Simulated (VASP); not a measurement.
# TaAl14N16 (a cell with a defect): single point with PBE0

TaAl14N16 (a cell with a defect):

```
CELL_PARAMETERS angstrom
6.25951 0.00000 0.00000
-3.12976 5.42090 0.00000
0.00000 0.00000 10.03481
ATOMIC_POSITIONS crystal
Ta 0.17164 0.32879 0.44030
N 0.34394 0.15650 0.46449
N 0.15536 0.34506 0.23951
N 0.33253 0.16789 0.93648
N 0.16523 0.33519 0.68553
N 0.35010 0.69190 0.44195
N 0.15070 0.81531 0.18064
N 0.33287 0.66202 0.94323
N 0.16550 0.82875 0.69519
N 0.80852 0.15033 0.44195
N 0.68511 0.34973 0.18064
N 0.83840 0.16756 0.94324
N 0.67168 0.33493 0.69520
N 0.83464 0.66580 0.44365
N 0.66350 0.83693 0.18944
N 0.83072 0.66971 0.93838
N 0.66691 0.83352 0.69452
Al 0.33142 0.16900 0.74316
Al 0.16997 0.33046 0.00298
Al 0.33329 0.69242 0.24090
Al 0.16163 0.82871 0.50394
Al 0.32980 0.65985 0.75001
Al 0.16446 0.83503 0.00085
Al 0.80800 0.16714 0.24090
Al 0.67172 0.33881 0.50394
Al 0.84058 0.17063 0.75001
Al 0.66540 0.33597 0.00085
Al 0.83523 0.66520 0.23887
Al 0.67163 0.82880 0.50575
Al 0.83403 0.66640 0.75238
Al 0.66700 0.83343 0.99736
```

| Property | Result |
| --- | --- |
| Program | VASP 6.6.1 |
| Task | single point |
| Functional | PBE0 |
| Potentials or basis | VASP PAW PBE potentials, release 64 (Ta_pv, N, Al) |
| Cutoff | 520 eV |
| k mesh | 1 × 1 × 1 |
| Occupations | fermi-dirac, width 0.01 eV |
| Spin | no spin polarisation |

```yaml
Largest_force: 0.299 eV/Å
```

Forces in eV/Å, atoms in the order of the input:
```
Ta   0.140 -0.081 -0.200
N   -0.255  0.147  0.049
N   -0.187  0.108  0.185
N   -0.045  0.026 -0.008
N   -0.018  0.011  0.077
N   -0.001 -0.209  0.055
N    0.034 -0.187 -0.095
N    0.026 -0.030 -0.028
N   -0.025 -0.024 -0.042
N    0.181  0.104  0.055
N    0.179  0.063 -0.095
N    0.039 -0.007 -0.028
N    0.008  0.034 -0.042
N    0.000  0.000  0.122
N   -0.030  0.018 -0.037
N   -0.013  0.008 -0.079
N    0.029 -0.017 -0.043
Al   0.010 -0.007  0.043
Al   0.014 -0.008 -0.091
Al  -0.081 -0.010 -0.053
Al   0.036  0.057  0.009
Al  -0.010  0.010  0.019
Al  -0.008 -0.014  0.142
Al  -0.032  0.076 -0.053
Al  -0.030 -0.059  0.008
Al  -0.014  0.003  0.020
Al   0.008  0.014  0.142
Al   0.074 -0.043 -0.125
Al  -0.044  0.026 -0.016
Al   0.011 -0.007  0.059
Al   0.006 -0.003  0.051
```

Levels at points of the mesh, in eV from the Fermi level:
```
           k point  band 65  band 66  band 67  band 68  band 69  band 70
(0.00, 0.00, 0.00)    -1.87    -1.33    -0.31     3.29     3.40     3.68
```

Wall time 3.1 min on 1 thread of Intel Xeon 8481C (shared host), peak memory 0.49 GiB.

Caveat: the k points lie up to 1.16 Å⁻¹ apart, too coarse for converged energies, forces and pressures; the cell carries a net charge on a neutralising background, which shifts energy and pressure; the cell is charged against a uniform background, so pressure and absolute levels hang on convention; the PAW data sets were made with another functional, which shifts forces and pressure a little; spin-orbit coupling is left out, which moves the levels of the heavy elements.
